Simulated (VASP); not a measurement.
# YBeCl5 (P4/mmm) in VASP: further runs, part 2 of 2

VASP 6.6.1. The steps go on from the part before.

### Step 4. Single point, r2SCAN+rVV10

This run uses another cell than the first one, of 21.56 Å³/atom.

POSCAR reads:

```
YBeCl5
1.0
    4.5606350863      0.0000000000      0.0000000000
    0.0000000000      4.5606350863      0.0000000000
    0.0000000000      0.0000000000      7.2548246226
Y Be Cl
1 1 5
Direct
    0.0000000000      0.0000000000      0.5000000000
    0.5000000000      0.5000000000      0.0000000000
    0.0000000000      0.0000000000      0.0000000000
    0.5000000000      0.0000000000      0.7166282308
    0.0000000000      0.5000000000      0.7166282308
    0.5000000000      0.0000000000      0.2833717692
    0.0000000000      0.5000000000      0.2833717692
```

INCAR.step1 reads:

```
ALGO     = Normal         # electronic algorithm
EDIFF    = 1E-4           # SCF threshold, eV
ENCUT    = 520            # plane-wave cutoff, eV
GGA      = PE             # functional
ISMEAR   = -1             # smearing method
LASPH    = T              # aspherical terms in the spheres
LCHARG   = F              # write CHGCAR
LREAL    = F              # projectors in reciprocal space
LWAVE    = T              # write WAVECAR
NBANDS   = 33             # bands
NELM     = 80             # most SCF steps
PREC     = Accurate       # precision mode
SIGMA    = 0.03           # smearing width, eV
```

INCAR.step2 reads:

```
ALGO     = Normal         # electronic algorithm
BPARAM   = 11.95        
CPARAM   = 0.0093       
EDIFF    = 1E-6           # SCF threshold, eV
ENCUT    = 520            # plane-wave cutoff, eV
ISIF     = 2              # what is computed and relaxed
ISMEAR   = -1             # smearing method
ISTART   = 1            
IVDW_NL  = 2            
LASPH    = T              # aspherical terms in the spheres
LCHARG   = F              # write CHGCAR
LMIXTAU  = T            
LREAL    = F              # projectors in reciprocal space
LUSE_VDW = T            
LWAVE    = F              # write WAVECAR
METAGGA  = R2SCAN         # meta-GGA
NBANDS   = 33             # bands
NELM     = 80             # most SCF steps
PREC     = Accurate       # precision mode
SIGMA    = 0.03           # smearing width, eV
```

KPOINTS reads:

```
k-points
0
Gamma
  6 6 4
```

Potentials or basis: VASP PAW PBE potentials, release 64 (Y_sv, Be, Cl).

Started as:

```
> cat potpaw_PBE.64/Y_sv/POTCAR potpaw_PBE.64/Be/POTCAR potpaw_PBE.64/Cl/POTCAR > POTCAR
> cp INCAR.step1 INCAR
> mpirun -np 1 vasp_std > vasp.out
> cp INCAR.step2 INCAR
> mpirun -np 1 vasp_std > vasp.out
```

OUTCAR:

```text
BPARAM = 11.95
   EDIFF = 1E-6
   ENCUT = 520
   ISIF = 2
   ISMEAR = -1
   ISTART = 1
   IVDW_NL = 2
   LASPH = T
   LREAL = F
   METAGGA = R2SCAN
   NELM = 80
   PREC = Accurate

 ion  position               nearest neighbor table
   1  0.000  0.000  0.500-   4 2.77   5 2.77   6 2.77   7 2.77   5 2.77   7 2.77   4 2.77   6 2.77

   2  0.500  0.500  0.000-
   3  0.000  0.000  0.000-
   4  0.500  0.000  0.717-   1 2.77   1 2.77
   5  0.000  0.500  0.717-   1 2.77   1 2.77
   6  0.500  0.000  0.283-   1 2.77   1 2.77
   7  0.000  0.500  0.283-   1 2.77   1 2.77

  LATTYP: Found a simple tetragonal cell.
 ALAT       =     4.5606350863
 C/A-ratio  =     1.5907487631

  Lattice vectors:

 A1 = (   4.5606350863,   0.0000000000,   0.0000000000)
 A2 = (   0.0000000000,   4.5606350863,   0.0000000000)
 A3 = (   0.0000000000,   0.0000000000,   7.2548246226)

Analysis of symmetry for initial positions (statically):
=====================================================================
 Subroutine PRICEL returns:
 Original cell was already a primitive cell.

 Routine SETGRP: Setting up the symmetry group for a
 simple tetragonal supercell.

 Subroutine GETGRP returns: Found 16 space group operations
 (whereof 16 operations were pure point group operations)
 out of a pool of 16 trial point group operations.

The static configuration has the point symmetry D_4h.

Analysis of symmetry for dynamics (positions and initial velocities):
=====================================================================
 Subroutine PRICEL returns:
 Original cell was already a primitive cell.

 Routine SETGRP: Setting up the symmetry group for a
 simple tetragonal supercell.

 Subroutine GETGRP returns: Found 16 space group operations
 (whereof 16 operations were pure point group operations)
 out of a pool of 16 trial point group operations.

The dynamic configuration has the point symmetry D_4h.

 Subroutine INISYM returns: Found 16 space group operations
 (whereof 16 operations are pure point group operations),
 and found     1 'primitive' translations

----------------------------------------------------------------------------------------

                                     Primitive cell

  volume of cell :     150.8959

  direct lattice vectors                    reciprocal lattice vectors
     4.560635086  0.000000000  0.000000000     0.219267707  0.000000000  0.000000000
     0.000000000  4.560635086  0.000000000     0.000000000  0.219267707  0.000000000
     0.000000000  0.000000000  7.254824623     0.000000000  0.000000000  0.137839307

  length of vectors
     4.560635086  4.560635086  7.254824623     0.219267707  0.219267707  0.137839307

  position of ions in fractional coordinates (direct lattice)
     0.000000000  0.000000000  0.500000000
     0.500000000  0.500000000  0.000000000
     0.000000000  0.000000000  0.000000000
     0.500000000  0.000000000  0.716628231
     0.000000000  0.500000000  0.716628231
     0.500000000  0.000000000  0.283371769
     0.000000000  0.500000000  0.283371769

[... 37 lines left out ...]
            Coordinates               Weight
  0.000000  0.000000  0.000000      1.000000
  0.166667  0.000000  0.000000      4.000000
  0.333333  0.000000  0.000000      4.000000
  0.500000  0.000000  0.000000      2.000000
  0.166667  0.166667  0.000000      4.000000
  0.333333  0.166667  0.000000      8.000000
[... 16 lines left out ...]
  0.333333  0.000000  0.500000      4.000000
  0.500000  0.000000  0.500000      2.000000
 [... further k-points ...]
   k-points           NKPTS =     30   k-points in BZ     NKDIM =     30   number of bands    NBANDS=     33
   number of dos      NEDOS =    301   number of ions     NIONS =      7
   total plane-waves  NPLWV =  69984
   dimension x,y,z NGX =    36 NGY =   36 NGZ =   54
   dimension x,y,z NGXF=    72 NGYF=   72 NGZF=  108
   ions per type =               1   1   5
   NGX,Y,Z   is equivalent  to a cutoff of  13.12, 13.12, 12.37 a.u.
   NGXF,Y,Z  is equivalent  to a cutoff of  26.25, 26.25, 24.75 a.u.
 SYSTEM =  unknown system
   PREC   = accura    normal or accurate (medium, high low for compatibility)
   ISTART =      1    job   : 0-new  1-cont  2-samecut
   ICHARG =      0    charge: 1-file 2-atom 10-const
   ISPIN  =      1    spin polarized calculation?
   LNONCOLLINEAR =      F non collinear calculations
   LSORBIT =      F    spin-orbit coupling
   LASPH  =      T    aspherical Exc in radial PAW
   ENCUT  =  520.0 eV  38.22 Ry    6.18 a.u.   8.48  8.48 13.49*2*pi/ulx,y,z
   NELM   =     80;   NELMIN=  2; NELMDL=  0     # of ELM steps
   EDIFF  = 0.1E-05   stopping-criterion for ELM
   LREAL  =      F    real-space projection
   EDIFFG = 0.1E-04   stopping-criterion for IOM
   NSW    =      0    number of steps for IOM
   IBRION =     -1    ionic relax: 0-MD 1-quasi-New 2-CG
   NFREE  =      0    steps in history (QN), initial steepest desc. (CG)
   ISIF   =      2    stress and relaxation
   ISYM   =      2    0-nonsym 1-usesym 2-fastsym
   POTIM  = 0.5000    time-step for ionic-motion
   TEBEG  =    0.0;   TEEND  =   0.0 temperature during run
   PSTRESS=    0.0 pullay stress
   NELECT =      48.0000    total number of electrons
   NUPDOWN=      -1.0000    fix difference up-down
   EMIN   =  10.00;   EMAX   =-10.00  energy-range for DOS
   EFERMI =   0.00;   METHOD = LEGACY
   ISMEAR =    -1;   SIGMA  =   0.03  broadening in eV -4-tet -1-fermi 0-gaus
   EFERMI_NEDOS =   21; number of points for ismear=-14 and -15
   IALGO  =     38    algorithm
   IMIX   =      4    mixing-type and parameters
     AMIX     =   0.40;   BMIX     =  1.00
     AMIX_MAG =   1.60;   BMIX_MAG =  1.00
  volume/ion in A,a.u.               =      21.56       145.47
  Fermi-wavevector in a.u.,A,eV,Ry     =   1.117539  2.111843 16.992229  1.248894
  Thomas-Fermi vector in A             =   2.254163
   LORBIT       =      0    0 simple, 1 ext, 2 COOP (PROOUT), +10 PAW based schemes
   METAGGA = R2SCAN    functional components
   LHFCALC =     F    Hartree Fock is set to
   AEXX    =    0.0000 exact exchange contribution
   IVDW_NL    =     2    kernel type
   BPARAM     =11.9500
   IVDW    =     0    specifies the selected vdW correction
   LEPSILON=     F    determine dielectric tensor
   LRPA    =     F    only Hartree local field effects (RPA)
 non-spin polarized calculation
  energy-cutoff  :      520.00
  volume of cell :      150.90
 maximum number of plane-waves:      4084
 NGX is ok and might be reduce to    36

 number of electron      48.0000011 magnetization

 Free energy of the ion-electron system (eV)
  ---------------------------------------------------
  ext. energy  EPLUGINS =         0.00000000
  ---------------------------------------------------
  free energy    TOTEN  =       -61.91728119 eV

  energy without entropy =      -61.91626382  energy(sigma->0) =      -61.91677250

 E-fermi :   2.5221     XC(G=0):  -9.7354

 val. band max:        2.5041696144   @ k =   0.5000   0.5000   0.0000
 cond. band min:       2.6380712838   @ k =   0.0000   0.0000   0.0000
 fundamental gap:      0.1339016695
 Fermi energy:         2.5220694924

 k-point     1 :       0.0000    0.0000    0.0000
  band No.  band energies     occupation
      1     -41.1194      2.00000
      2     -20.4611      2.00000
      3     -20.4081      2.00000
      4     -20.4081      2.00000
      5     -13.4914      2.00000
      6     -12.7339      2.00000
[... 853 lines left out ...]
     32       8.5791      0.00000
     33       8.9455      0.00000

 [... further k-points ...]

------------------------ aborting loop because EDIFF is reached ----------------------------------------

  FORCE on cell =-STRESS in cart. coord.  units (eV):
  Direction    XX          YY          ZZ          XY          YZ          ZX
  --------------------------------------------------------------------------------------
  -------------------------------------------------------------------------------------
  Total       -0.0969433     -0.0969433     -0.0583394      0.0000000      0.0000000      0.0000000
  in kB       -1.0293213     -1.0293213     -0.6194344      0.0000000      0.0000000      0.0000000
  external PRESSURE =      -0.8926923 kB  Pullay stress =       0.0000000 kB

 VOLUME and BASIS-vectors are now :
 -----------------------------------------------------------------------------
  energy-cutoff  :      520.00
  volume of cell :      150.90
      direct lattice vectors                 reciprocal lattice vectors
     4.560635086  0.000000000  0.000000000     0.219267707  0.000000000  0.000000000
     0.000000000  4.560635086  0.000000000     0.000000000  0.219267707  0.000000000
     0.000000000  0.000000000  7.254824623     0.000000000  0.000000000  0.137839307

 POSITION                                       TOTAL-FORCE (eV/Angst)
 -----------------------------------------------------------------------------------
      0.00000      0.00000      3.62741         0.000000      0.000000      0.000000
      2.28032      2.28032      0.00000         0.000000      0.000000      0.000000
      0.00000      0.00000      0.00000         0.000000      0.000000      0.000000
      2.28032      0.00000      5.19901         0.000000      0.000000      0.000479
      0.00000      2.28032      5.19901         0.000000     -0.000000      0.000479
      2.28032      0.00000      2.05581         0.000000      0.000000     -0.000479
      0.00000      2.28032      2.05581        -0.000000      0.000000     -0.000479
 -----------------------------------------------------------------------------------
    total drift:                                0.000000     -0.000000     -0.000000

  FREE ENERGIE OF THE ION-ELECTRON SYSTEM (eV)
  ---------------------------------------------------
  free  energy   TOTEN  =       -61.9172811864 eV

  energy  without entropy=      -61.9162638233  energy(sigma->0) =      -61.91677250
```

Run time: 6 min. Hardware: 1 thread of Intel Xeon 6975P-C (Granite Rapids), shared host; peak memory 0.61 GiB.

Results:

| Item | Value |
| --- | --- |
| Free energy | -61.9173 eV |
| Pressure | -0.1 GPa |
| Band gap on the k mesh | 0.01 eV (least direct gap 0.27 eV) |

Levels at points of the mesh, in eV from the valence-band top:
```
           k point  band 21  band 22  band 23  band 24  band 25  band 26  band 27  band 28
(0.00, 0.00, 0.00)    -1.37    -0.94    -0.94    -0.45     0.14     3.71     3.73     3.93
(0.50, 0.00, 0.00)    -1.92    -0.80    -0.79     0.00     1.48     3.26     3.36     4.08
(0.50, 0.50, 0.00)    -0.80    -0.80    -0.67    -0.26     0.01     4.06     4.59     4.65
(0.00, 0.00, 0.50)    -1.47    -1.20    -1.20    -0.97     1.10     3.07     3.72     4.54
(0.50, 0.00, 0.50)    -2.30    -1.02    -0.55    -0.21     1.67     4.02     4.20     4.29
(0.50, 0.50, 0.50)    -0.70    -0.61    -0.27    -0.27     0.65     2.87     4.46     4.92
```

Caveat: the smearing spreads over this small gap; semilocal functionals underestimate gaps, and a narrow one can read as zero; the PAW data sets were made with another functional, which shifts forces and pressure a little. A k mesh can miss the band edges.

The gap in the log of VASP goes by the Fermi energy; the results here count the filled bands.